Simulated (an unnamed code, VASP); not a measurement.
## Zr2O: VASP beside the unnamed code

POSCAR

```
Zr2O
1.0
   -1.9598565514      1.9598565514      3.2143662719
    1.9598565514     -1.9598565514      3.2143662719
    1.9598565514      1.9598565514     -3.2143662719
Zr O
2 1
Direct
    0.5930000000      0.5930000000      0.0000000000
    0.4070000000      0.4070000000      0.0000000000
    0.0000000000      0.0000000000      0.0000000000
```

The input INCAR.step1:

```
  PREC = Accurate
  ENCUT = 1480
  ISMEAR = 0
  SIGMA = 0.1
  LREAL = F
  LASPH = T
  NELM = 120
  NBANDS = 22
  GGA = PE
  ALGO = Normal
  EDIFF = 1E-5
  LWAVE = T
  LCHARG = F
  GGA_COMPAT = F
```

The input INCAR.step2:

```
  PREC = Accurate
  ENCUT = 1480
  EDIFF = 1E-6
  ISMEAR = 0
  SIGMA = 0.1
  LREAL = F
  LASPH = T
  NELM = 120
  ALGO = Normal
  ISIF = 2
  LWAVE = F
  LCHARG = F
  METAGGA = R2SCAN
  LMIXTAU = T
  NBANDS = 22
  ISTART = 1
  GGA_COMPAT = F
```

Contents of KPOINTS:

```
Automatic mesh
0
Gamma
  6 6 6
```

Input for the unnamed code:

```yaml
crystal:
  lattice:
    - [-1.9598565514, 1.9598565514, 3.2143662719]
    - [1.9598565514, -1.9598565514, 3.2143662719]
    - [1.9598565514, 1.9598565514, -3.2143662719]
  atoms:
    - { symbol: Zr, position: [0.593, 0.593, 0.0] }
    - { symbol: Zr, position: [0.407, 0.407, 0.0] }
    - { symbol: O, position: [0.0, 0.0, 0.0] }
basis:
  ecutwfc: 500
kpoints:
  mp_grid: { grid: [6, 6, 6] }
hamiltonian:
  xc: r2scan
scf:
  occupations: { method: gaussian, width: 0.1 }
  lower_state_search: "off"
output:
  forces: true
  stress: true
  eigenvalues: true
```

Alike in both runs: task single point; functional r2SCAN; k mesh 6 × 6 × 6; occupations gaussian, width 0.1 eV; no spin polarisation.

```csv
,VASP,unnamed code
version,VASP 6.6.1,unnamed code
potentials or method,"VASP PAW PBE potentials, release 64 (Zr_sv, O_h)","scalar-relativistic, plane waves, PAW"
plane-wave cutoff (eV),1480,500
valence electrons in the cell,30,30
```

VASP gave:

```
gap on the k mesh at the Fermi level (eV)                     : none
pressure (GPa)                                                : 20.3
traceless stress, the component that is largest in VASP (GPa) : 81.76
rms of the force components (eV/Å)                            : 11.518
```

Estimate the unnamed code's values.

gap on the k mesh at the Fermi level (eV): none; pressure (GPa): 525.5; traceless stress, the component that is largest in VASP (GPa): 1087.64; rms of the force components (eV/Å): 195.558.

VASP's potentials were made for PBE, not for r2SCAN. Atom by atom the forces differ by 184.040 eV/Å (rms over components). A gap of «none» marks a metal or a gap that the smearing closes. One of these differences is far larger than is usual between the two programs; its cause wasn't traced. The functional is the same, so the differences come from potentials, cutoffs and numerics.

The k mesh is coarse, so the values compare programs but aren't converged.

Time and hardware:

|  | VASP | unnamed code |
| --- | --- | --- |
| wall time | not given | 16 s |
| run on | 1 core | 1 thread |
| processor | Intel Xeon 6975P-C (Granite Rapids) | Arm Neoverse V2 |
| launch command | `mpirun -np 1 vasp_std > vasp.out` | `dft run input.yaml --threads 1 --pin off --max-ram 3072MiB --backend cpu --events-out ev --progress --plain --runs-dir out` |

Each run was timed once on a shared host, so it is rough. A run may also have computed things that aren't shown. The unnamed code was a development build.
